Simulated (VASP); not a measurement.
WS: single point with PBEsol-based screened hybrid with 25 % exact exchange

The system is WS.

```
CELL_PARAMETERS angstrom
-1.73594 1.73594 2.41764
1.73594 -1.73594 2.41764
1.73594 1.73594 -2.41764
ATOMIC_POSITIONS crystal
W 0.50000 0.50000 0.00000
S 0.00000 0.00000 0.00000
```

- Program: VASP 6.6.1
- Task: single point
- Functional: PBEsol-based screened hybrid with 25 % exact exchange
- Potentials or basis: VASP PAW PBE potentials, release 64 (W_sv, S)
- Cutoff: 520 eV
- k mesh: 5 × 5 × 5
- Occupations: fermi-dirac, width 0.05 eV
- Spin: no spin polarisation
- Dipole correction: no
- Grid for exact exchange (PRECFOCK): Normal
- Share of exact exchange: 0.25
- Further INCAR settings: ALGO = Normal; EDIFF = 1e-07; NBANDS = 17
- Screening parameter: 0.207 1/Å

```
Pressure               : -0.2 GPa
Band gap on the k mesh : zero (bands 10 and 11 overlap by 4.23 eV)
```

Stress tensor (GPa, compression positive):
```
-0.14  0.00  0.00
 0.00 -0.14  0.00
 0.00  0.00 -0.27
```

Levels at points of the mesh, in eV from the Fermi level:
```csv
k point,band 6,band 7,band 8,band 9,band 10,band 11,band 12,band 13,band 14,band 15
"(0.00, 0.00, 0.00)",-3.98,-3.98,-3.98,-3.42,-3.42,-3.23,-2.29,-2.29,3.21,8.65
```

It took 55 min on 1 thread of Oxide Virtual Turin-like Processor, on a shared host, peak memory 0.23 GiB.

Caveat: the k points lie up to 0.45 Å⁻¹ apart, too coarse for converged energies and pressures of a metal; the PAW data sets were made with another functional, which shifts forces and pressure a little; spin-orbit coupling is left out, which moves the levels of the heavy elements.
